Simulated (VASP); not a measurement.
# AlRuN (Pm) in VASP: single point with PBE

Aim: the single point of AlRuN with PBE.

Program: VASP 6.6.1. These are calculated values, not measurements. Logs are shortened: lines on timing, memory, paths and dates and some standing lists are left out, and cuts for length are marked.

### Step 1. The cell of the first run

It takes space group Pm (No. 6, monoclinic). The conventional cell has a = 4.262 Å, b = 3.102 Å, c = 5.545 Å, α = 90.00°, β = 90.64°, γ = 90.00°. Al (site symmetry m) has 3 N at 1.84 to 1.87 Å within 2.4 Å. Within 2.4 Å of Al (site symmetry m) lie 3 N at 1.85 to 1.86 Å. Within 2.8 Å of Ru (site symmetry m) lie 2 N at 2.11 to 2.18 Å and 5 Al at 2.64 to 2.75 Å and 2 Ru at 2.80 Å. Ru (site symmetry m) has 2 N at 2.08 to 2.21 Å and 4 Al at 2.61 to 2.68 Å and 2 Ru at 2.80 Å within 2.8 Å. Within 2.4 Å of N (site symmetry m) lie 3 Al at 1.84 to 1.85 Å and 2 Ru at 2.11 to 2.18 Å. Within 2.5 Å of N (site symmetry m) lie 3 Al at 1.86 to 1.87 Å and 2 Ru at 2.08 to 2.21 Å.

### Step 2. Single point, PBE

INCAR reads:

```
SYSTEM = AlRuN
PREC     = Accurate       ! precision mode
ENCUT    = 520            ! plane-wave cutoff, eV
EDIFF    = 1E-7           ! SCF threshold, eV
ISMEAR   = 0              ! smearing method
SIGMA    = 0.1            ! smearing width, eV
LREAL    = .False.        ! projectors in reciprocal space
LASPH    = .True.         ! aspherical terms in the spheres
NELM     = 80             ! most SCF steps
ALGO     = Normal         ! electronic algorithm
ISIF     = 2              ! what is computed and relaxed
LWAVE    = .False.        ! write WAVECAR
LCHARG   = .False.        ! write CHGCAR
GGA      = PE             ! functional
NBANDS   = 31             ! bands
```

KPOINTS reads:

```
Automatic mesh
0
Gamma
  8 10 6
  0 0 0
```

POSCAR reads:

```
AlRuN
1.0
    4.2623741338      0.0000000000     -0.0004247601
    0.0000000000      3.1015681294      0.0000000000
   -0.0609604818      0.0000000000      5.5443166021
Al Ru N
2 2 2
Direct
    0.7368254285      0.5000000000      0.6641608323
    0.6431091615      0.0000000000      0.1630807772
    0.2435049268      0.0000000000      0.7950182097
    0.2374046683      0.5000000000      0.3745359893
    0.7531410546      0.0000000000      0.8420726128
    0.7516964202      0.5000000000      0.3277982453
```

Potentials or basis: VASP PAW PBE potentials, release 64 (Al, Ru_pv, N).

Started as:

```bash
$ cat potpaw_PBE.64/Al/POTCAR potpaw_PBE.64/Ru_pv/POTCAR potpaw_PBE.64/N/POTCAR > POTCAR
$ mpirun -np 1 vasp_std > vasp.out
```

OUTCAR:

```text
SYSTEM = AlRuN
   PREC = Accurate
   ENCUT = 520
   EDIFF = 1E-7
   ISMEAR = 0
   LREAL = .False.
   LASPH = .True.
   NELM = 80
   ISIF = 2
   GGA = PE

 ion  position               nearest neighbor table
   1  0.737  0.500  0.664-   5 1.84   5 1.84   6 1.87   4 2.65   4 2.68   3 2.72   3 2.72   3 2.75
                             3 2.75   2 3.20   2 3.20   2 3.20   2 3.20
   2  0.643  0.000  0.163-   5 1.85   6 1.86   6 1.86   4 2.61   4 2.61   3 2.64   4 3.18   4 3.18
                             1 3.20   1 3.20   1 3.20   1 3.20   3 3.29
   3  0.244  0.000  0.795-   5 2.11   5 2.18   2 2.64   1 2.72   1 2.72   1 2.75   1 2.75   4 2.80
                             4 2.80   2 3.29
   4  0.237  0.500  0.375-   6 2.08   6 2.21   2 2.61   2 2.61   1 2.65   1 2.68   3 2.80   3 2.80
                             2 3.18   2 3.18
   5  0.753  0.000  0.842-   1 1.84   1 1.84   2 1.85   3 2.11   3 2.18
   6  0.752  0.500  0.328-   2 1.86   2 1.86   1 1.87   4 2.08   4 2.21

  LATTYP: Found a simple monoclinic cell.
 ALAT       =     4.2623741550
 B/A-ratio  =     0.7276621002
 C/A-ratio  =     1.3008364645
 COS(beta)  =    -0.0110941128

  Lattice vectors:

 A1 = (   4.2623741338,   0.0000000000,  -0.0004247601)
 A2 = (   0.0000000000,   3.1015681294,   0.0000000000)
 A3 = (  -0.0609604818,   0.0000000000,   5.5443166021)

Analysis of symmetry for initial positions (statically):
=====================================================================
 Subroutine PRICEL returns:
 Original cell was already a primitive cell.

 Routine SETGRP: Setting up the symmetry group for a
 simple monoclinic supercell.

 Subroutine GETGRP returns: Found  2 space group operations
 (whereof  2 operations were pure point group operations)
 out of a pool of  4 trial point group operations.

The static configuration has the point symmetry C_1h.

Analysis of symmetry for dynamics (positions and initial velocities):
=====================================================================
 Subroutine PRICEL returns:
 Original cell was already a primitive cell.

 Routine SETGRP: Setting up the symmetry group for a
 simple monoclinic supercell.

 Subroutine GETGRP returns: Found  2 space group operations
 (whereof  2 operations were pure point group operations)
 out of a pool of  4 trial point group operations.

The dynamic configuration has the point symmetry C_1h.

 Subroutine INISYM returns: Found  2 space group operations
 (whereof  2 operations are pure point group operations),
 and found     1 'primitive' translations

----------------------------------------------------------------------------------------

                                     Primitive cell

  volume of cell :      73.2960

  direct lattice vectors                    reciprocal lattice vectors
     4.262374134  0.000000000 -0.000424760     0.234611290  0.000000000  0.002579582
     0.000000000  3.101568129  0.000000000     0.000000000  0.322417551  0.000000000
    -0.060960482  0.000000000  5.544316602     0.000017974  0.000000000  0.180365078

  length of vectors
     4.262374155  3.101568129  5.544651726     0.234625471  0.322417551  0.180365079

  position of ions in fractional coordinates (direct lattice)
     0.736825428  0.500000000  0.664160832
     0.643109161  0.000000000  0.163080777
     0.243504927  0.000000000  0.795018210
     0.237404668  0.500000000  0.374535989
     0.753141055  0.000000000  0.842072613
     0.751696420  0.500000000  0.327798245

  ion indices of the primitive-cell ions
   primitive index   ion index
                 1           1
                 2           2
                 3           3
                 4           4
                 5           5
                 6           6

----------------------------------------------------------------------------------------

 KPOINTS: Automatic mesh

Automatic generation of k-mesh.
 Grid dimensions read from file:
 generate k-points for:    8   10    6

 Generating k-lattice:

  Cartesian coordinates                     Fractional coordinates (reciprocal lattice)
     0.029326411  0.000000000  0.000322448     0.125000000  0.000000000  0.000000000
     0.000000000  0.032241755  0.000000000     0.000000000  0.100000000  0.000000000
     0.000002996  0.000000000  0.030060846     0.000000000  0.000000000  0.166666667

  Length of vectors
     0.029328184  0.032241755  0.030060846

  Shift w.r.t. Gamma in fractional coordinates (k-lattice)
     0.000000000  0.000000000  0.000000000

 Subroutine IBZKPT returns following result:
 ===========================================

 Found    156 irreducible k-points:

 Following reciprocal coordinates:
            Coordinates               Weight
  0.000000  0.000000  0.000000      1.000000
  0.125000  0.000000  0.000000      2.000000
  0.250000  0.000000  0.000000      2.000000
  0.375000  0.000000  0.000000      2.000000
  0.500000  0.000000  0.000000      1.000000
  0.000000  0.100000  0.000000      2.000000
[... 16 lines left out ...]
  0.250000  0.400000  0.000000      4.000000
  0.375000  0.400000  0.000000      4.000000
 [... further k-points ...]
   k-points           NKPTS =    156   k-points in BZ     NKDIM =    156   number of bands    NBANDS=     31
   number of dos      NEDOS =    301   number of ions     NIONS =      6
   total plane-waves  NPLWV =  32256
   dimension x,y,z NGX =    32 NGY =   24 NGZ =   42
   dimension x,y,z NGXF=    64 NGYF=   48 NGZF=   84
   ions per type =               2   2   2
   NGX,Y,Z   is equivalent  to a cutoff of  12.48, 12.86, 12.59 a.u.
   NGXF,Y,Z  is equivalent  to a cutoff of  24.96, 25.73, 25.19 a.u.
 SYSTEM =  AlRuN
   PREC   = accura    normal or accurate (medium, high low for compatibility)
   ISTART =      0    job   : 0-new  1-cont  2-samecut
   ICHARG =      2    charge: 1-file 2-atom 10-const
   ISPIN  =      1    spin polarized calculation?
   LNONCOLLINEAR =      F non collinear calculations
   LSORBIT =      F    spin-orbit coupling
   LASPH  =      T    aspherical Exc in radial PAW
   ENCUT  =  520.0 eV  38.22 Ry    6.18 a.u.   7.93  5.77 10.31*2*pi/ulx,y,z
   NELM   =     80;   NELMIN=  2; NELMDL= -5     # of ELM steps
   EDIFF  = 0.1E-06   stopping-criterion for ELM
   LREAL  =      F    real-space projection
   EDIFFG = 0.1E-05   stopping-criterion for IOM
   NSW    =      0    number of steps for IOM
   IBRION =     -1    ionic relax: 0-MD 1-quasi-New 2-CG
   NFREE  =      0    steps in history (QN), initial steepest desc. (CG)
   ISIF   =      2    stress and relaxation
   ISYM   =      2    0-nonsym 1-usesym 2-fastsym
   POTIM  = 0.5000    time-step for ionic-motion
   TEBEG  =    0.0;   TEEND  =   0.0 temperature during run
   PSTRESS=    0.0 pullay stress
   NELECT =      44.0000    total number of electrons
   NUPDOWN=      -1.0000    fix difference up-down
   EMIN   =  10.00;   EMAX   =-10.00  energy-range for DOS
   EFERMI =   0.00;   METHOD = LEGACY
   ISMEAR =     0;   SIGMA  =   0.10  broadening in eV -4-tet -1-fermi 0-gaus
   EFERMI_NEDOS =   21; number of points for ismear=-14 and -15
   IALGO  =     38    algorithm
   IMIX   =      4    mixing-type and parameters
     AMIX     =   0.40;   BMIX     =  1.00
     AMIX_MAG =   1.60;   BMIX_MAG =  1.00
  volume/ion in A,a.u.               =      12.22        82.44
  Fermi-wavevector in a.u.,A,eV,Ry     =   1.381017  2.609743 25.949126  1.907207
  Thomas-Fermi vector in A             =   2.505840
   LORBIT       =      0    0 simple, 1 ext, 2 COOP (PROOUT), +10 PAW based schemes
   GGA     = PE    functional components
   LHFCALC =     F    Hartree Fock is set to
   AEXX    =    0.0000 exact exchange contribution
   IVDW    =     0    specifies the selected vdW correction
   LEPSILON=     F    determine dielectric tensor
   LRPA    =     F    only Hartree local field effects (RPA)
 non-spin polarized calculation
 Gauss-broadening in eV      SIGMA  =   0.10
  energy-cutoff  :      520.00
  volume of cell :       73.30
 maximum number of plane-waves:      1992
   NGX = 15   NGY = 11   NGZ = 21

 number of electron      44.0000006 magnetization

 Free energy of the ion-electron system (eV)
  ---------------------------------------------------
  ext. energy  EPLUGINS =         0.00000000
  ---------------------------------------------------
  free energy    TOTEN  =       -44.01284754 eV

  energy without entropy =      -43.98865324  energy(sigma->0) =      -44.00075039

 E-fermi :   9.1749     XC(G=0): -11.8911

 val. band max:        9.1738664073   @ k =   0.2500   0.5000   0.3333
 cond. band min:       9.1769221668   @ k =   0.3750   0.0000   0.5000
 fundamental gap:      0.0030557595
 Fermi energy:         9.1749064714

 k-point     1 :       0.0000    0.0000    0.0000
  band No.  band energies     occupation
      1     -33.6210      2.00000
      2     -33.5722      2.00000
      3     -33.3644      2.00000
      4     -33.1951      2.00000
      5     -33.1065      2.00000
      6     -33.0969      2.00000
[... 23 lines left out ...]
     30      16.4473      0.00000
     31      17.0095      0.00000

 k-point     2 :       0.1250    0.0000    0.0000
  band No.  band energies     occupation
      1     -33.6222      2.00000
      2     -33.5732      2.00000
      3     -33.3643      2.00000
      4     -33.1951      2.00000
      5     -33.1065      2.00000
      6     -33.0968      2.00000
[... 23 lines left out ...]
     30      16.4703      0.00000
     31      17.1092      0.00000

 k-point     3 :       0.2500    0.0000    0.0000
  band No.  band energies     occupation
      1     -33.6250      2.00000
      2     -33.5756      2.00000
      3     -33.3641      2.00000
      4     -33.1950      2.00000
      5     -33.1064      2.00000
      6     -33.0967      2.00000
[... 23 lines left out ...]
     30      17.2651      0.00000
     31      17.5625      0.00000

 k-point     4 :       0.3750    0.0000    0.0000
  band No.  band energies     occupation
      1     -33.6278      2.00000
      2     -33.5780      2.00000
      3     -33.3639      2.00000
      4     -33.1949      2.00000
      5     -33.1063      2.00000
      6     -33.0966      2.00000
[... 23 lines left out ...]
     30      17.6610      0.00000
     31      17.9688      0.00000

 k-point     5 :       0.5000    0.0000    0.0000
  band No.  band energies     occupation
      1     -33.6290      2.00000
      2     -33.5790      2.00000
      3     -33.3638      2.00000
      4     -33.1948      2.00000
      5     -33.1062      2.00000
      6     -33.0966      2.00000
[... 23 lines left out ...]
     30      17.7888      0.00000
     31      17.7896      0.00000
[... 542 lines left out ...]
     30      16.5229      0.00000
     31      17.1040      0.00000

 k-point    22 :       0.1250    0.4000    0.0000
  band No.  band energies     occupation
      1     -33.6015      2.00000
      2     -33.5715      2.00000
      3     -33.3484      2.00000
      4     -33.3184      2.00000
      5     -33.1791      2.00000
      6     -33.1243      2.00000
[... 23 lines left out ...]
     30      16.2295      0.00000
     31      16.8944      0.00000

 k-point    23 :       0.2500    0.4000    0.0000
  band No.  band energies     occupation
      1     -33.6039      2.00000
      2     -33.5738      2.00000
      3     -33.3481      2.00000
      4     -33.3183      2.00000
      5     -33.1790      2.00000
      6     -33.1242      2.00000
[... 23 lines left out ...]
     30      16.0459      0.00000
     31      16.5762      0.00000

 k-point    24 :       0.3750    0.4000    0.0000
  band No.  band energies     occupation
      1     -33.6063      2.00000
      2     -33.5761      2.00000
      3     -33.3479      2.00000
      4     -33.3181      2.00000
      5     -33.1788      2.00000
      6     -33.1240      2.00000
[... 23 lines left out ...]
     30      16.1354      0.00000
     31      16.3573      0.00000

 [... further k-points ...]

------------------------ aborting loop because EDIFF is reached ----------------------------------------

  FORCE on cell =-STRESS in cart. coord.  units (eV):
  Direction    XX          YY          ZZ          XY          YZ          ZX
  --------------------------------------------------------------------------------------
  -------------------------------------------------------------------------------------
  Total        0.0019078     -0.0725880     -0.0836030      0.0000000      0.0000000      0.0024170
  in kB        0.0417024     -1.5867002     -1.8274784      0.0000000      0.0000000      0.0528325
  external PRESSURE =      -1.1241588 kB  Pullay stress =       0.0000000 kB

 VOLUME and BASIS-vectors are now :
 -----------------------------------------------------------------------------
  energy-cutoff  :      520.00
  volume of cell :       73.30
      direct lattice vectors                 reciprocal lattice vectors
     4.262374134  0.000000000 -0.000424760     0.234611290  0.000000000  0.002579582
     0.000000000  3.101568129  0.000000000     0.000000000  0.322417551  0.000000000
    -0.060960482  0.000000000  5.544316602     0.000017974  0.000000000  0.180365078

 POSITION                                       TOTAL-FORCE (eV/Angst)
 -----------------------------------------------------------------------------------
      3.10014      1.55078      3.68200         0.010305      0.000000     -0.001093
      2.73123      0.00000      0.90390         0.014213      0.000000     -0.004550
      0.98944      0.00000      4.40773        -0.001432      0.000000     -0.001674
      0.98908      1.55078      2.07645        -0.002622      0.000000      0.004427
      3.15884      0.00000      4.66840        -0.009349      0.000000      0.004754
      3.18403      1.55078      1.81710        -0.011115      0.000000     -0.001864
 -----------------------------------------------------------------------------------
    total drift:                                0.000084     -0.000000     -0.000761

  FREE ENERGIE OF THE ION-ELECTRON SYSTEM (eV)
  ---------------------------------------------------
  free  energy   TOTEN  =       -44.0128475358 eV

  energy  without entropy=      -43.9886532385  energy(sigma->0) =      -44.00075039
```

Run time: 7.3 min. Hardware: 1 thread of Intel Xeon 8259CL, shared host; peak memory 0.4 GiB.

Results:

```yaml
Free_energy: -44.0128 eV
Pressure: -0.1 GPa
Largest_force: 0.015 eV/Å
Band_gap_on_the_k_mesh: zero (bands 22 and 23 overlap by 1.11 eV)
```

Forces on the atoms (eV/Å):
```
Al   0.010  0.000 -0.001
Al   0.014  0.000 -0.005
Ru  -0.001  0.000 -0.002
Ru  -0.003  0.000  0.004
N   -0.009  0.000  0.005
N   -0.011  0.000 -0.002
```

Stress tensor (GPa, compression positive):
```
 0.00  0.00  0.01
 0.00 -0.16  0.00
 0.01  0.00 -0.18
```
